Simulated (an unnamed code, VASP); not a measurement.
One calculation of Si8O, two programs

INCAR

```
PREC     = Accurate       # precision mode
ENCUT    = 640            # plane-wave cutoff, eV
EDIFF    = 1E-6           # SCF threshold, eV
ISMEAR   = 0              # smearing method
SIGMA    = 0.05           # smearing width, eV
LREAL    = False          # projectors in reciprocal space
LASPH    = True           # aspherical terms in the spheres
NELM     = 300            # most SCF steps
ALGO     = Normal         # electronic algorithm
ISIF     = 2              # what is computed and relaxed
LWAVE    = False          # write WAVECAR
LCHARG   = False          # write CHGCAR
ISPIN    = 2              # spin polarisation
MAGMOM   = 0 0 0 0 0 0 0 0 2 # initial moments
LORBIT   = 11             # projections on sites
LDIPOL   = True         
IDIPOL   = 3            
DIPOL    = 0.5 0.5 0.313
GGA      = PE             # functional
IVDW     = 12             # dispersion correction
NBANDS   = 33             # bands
GGA_COMPAT= False        
NELMDL   = -8           
AMIX     = 0.1          
BMIX     = 1E-4         
AMIX_MAG = 0.4          
BMIX_MAG = 1E-4         
KPAR     = 4
```

Contents of KPOINTS:

```
Automatic mesh
0
Gamma
  7 4 1
```

The input POSCAR:

```
Si8O
1.0
    3.8155170209      0.0000000000      0.0000000000
    0.0000000000      6.3129357835      0.0000000000
    0.0000000000      0.0000000000     21.3318711348
Si O
8 1
Direct
    0.0000000000      0.9369021389      0.1875128522
    0.0000000000      0.5630978611      0.1875128522
    0.5000000000      0.4369021389      0.2391466205
    0.5000000000      0.0630978611      0.2391466205
    0.5000000000      0.9332664455      0.3430438269
    0.5000000000      0.5667335545      0.3430438269
    0.0000000000      0.4266292811      0.3858954089
    0.0000000000      0.0733707189      0.3858954089
    0.5000000000      1.2599626144      0.5030909416
```

Input for the unnamed code:

```yaml
crystal:
  lattice:
    - [3.8155170209, 0.0, 0.0]
    - [0.0, 6.3129357835, 0.0]
    - [0.0, 0.0, 21.3318711348]
  atoms:
    - { symbol: Si, position: [0.0, 0.9369021389, 0.1875128522] }
    - { symbol: Si, position: [0.0, 0.5630978611, 0.1875128522] }
    - { symbol: Si, position: [0.5, 0.4369021389, 0.2391466205] }
    - { symbol: Si, position: [0.5, 0.0630978611, 0.2391466205] }
    - { symbol: Si, position: [0.5, 0.9332664455, 0.3430438269] }
    - { symbol: Si, position: [0.5, 0.5667335545, 0.3430438269] }
    - { symbol: Si, position: [0.0, 0.4266292811, 0.3858954089] }
    - { symbol: Si, position: [0.0, 0.0733707189, 0.3858954089] }
    - { symbol: O, position: [0.5, 1.2599626144, 0.5030909416], spin: 2.0 }
basis:
  ecutwfc: 420
kpoints:
  mp_grid: { grid: [7, 4, 1] }
hamiltonian:
  xc: pbe
  pseudopotentials: { kind: paw, paw: { folder: soft_1 } }
  dispersion: d3bj
scf:
  occupations: { method: gaussian, width: 0.05 }
output:
  forces: true
  eigenvalues: true
  populations: true
magnetization:
  spin_polarized: true
efield:
  axis: 3
  dipole_correction: true
  ramp_width: 0.04
```

Alike in both runs: task single point; functional PBE; dispersion D3(BJ); k mesh 7 × 4 × 1; occupations gaussian, width 0.05 eV; collinear spin.

```csv
,VASP,unnamed code
version,VASP 6.6.1,unnamed code
potentials or method,"VASP PAW PBE potentials, release 64 (Si, O)","scalar-relativistic, plane waves, PAW"
plane-wave cutoff (eV),640,420
valence electrons in the cell,38,38
```

|  | VASP | unnamed code | unnamed code less VASP |
| --- | --- | --- | --- |
| gap on the k mesh at the Fermi level (eV) | none | none | - |
| rms of the force components (eV/Å) | 0.338 | 0.342 | +0.0039 |
| net moment per atom (μB) | 0.17 | 0.16 | -0.011 |
| size of the moment on the site where the two differ most (μB) | 1.27 | 1.61 | +0.346 |

Site moments also hang on the region over which each program counts them. Atom by atom the forces differ by 0.021 eV/Å (rms over components). A gap of «none» marks a metal or a gap that the smearing closes.

Cost of the runs:

- unnamed code: 202 s of wall time on 1 thread of an Arm Neoverse V1, started by `dft run input.yaml --threads 1 --pin off --max-ram 3072MiB --backend cpu --events-out ev --progress --plain --runs-dir out`.

Each time is that of a single run on a host shared with other jobs, which can slow it. A run may also have computed things that aren't shown. The unnamed code was a development build. These times show the scale of the cost.
